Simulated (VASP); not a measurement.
Input of a VASP 6.6.1 run:

INCAR

```
SYSTEM = SbP
ALGO = Normal
DIPOL = 0.5 0.5 0.256
EDIFF = 1E-6
ENCUT = 400
GGA = PE
GGA_COMPAT = .False.
IDIPOL = 3
ISIF = 2
ISMEAR = 0
IVDW = 12
LASPH = .True.
LCHARG = .False.
LDIPOL = .True.
LREAL = .False.
LWAVE = .False.
NBANDS = 17
NELM = 120
NELMDL = -8
PREC = Accurate
SIGMA = 0.05
```

File KPOINTS:

```
k-points
0
Gamma
  9 9 1
  0 0 0
```

POSCAR

```
SbP
1.0
    3.6961359909      0.0000000000      0.0000000000
   -1.8480679954      3.2009476640      0.0000000000
    0.0000000000      0.0000000000     20.3851452595
P Sb
1 1
Direct
    0.3333333333      0.6666666667      0.2915148533
    0.6666666667      0.3333333333      0.2207489789
```

Potentials or basis: VASP PAW PBE potentials, release 64 (P, Sb_d_GW).

Run with:

```sh
$ cat potpaw_PBE.64/P/POTCAR potpaw_PBE.64/Sb_d_GW/POTCAR > POTCAR
$ mpirun -np 1 vasp_std > vasp.out
```

Task: Predict the dispersion energy per atom.

Result: -0.222 eV.

Task: Predict the band gap on the k mesh.

Result: 1.66 eV (least direct gap 2.23 eV).

Forces in eV/Å, atoms in the order of the input:
```
P    0.000  0.000 -0.025
Sb   0.000  0.000  0.025
```

Caveat: spin-orbit coupling is left out, which moves the levels of the heavy elements.

The PBE+D3(BJ) single point behind this (2 atoms in its input) took 48 s of wall time on one MPI rank of Intel Xeon Platinum 8259CL (Skylake/Cascade Lake). The host was shared with other jobs, which can slow a run.
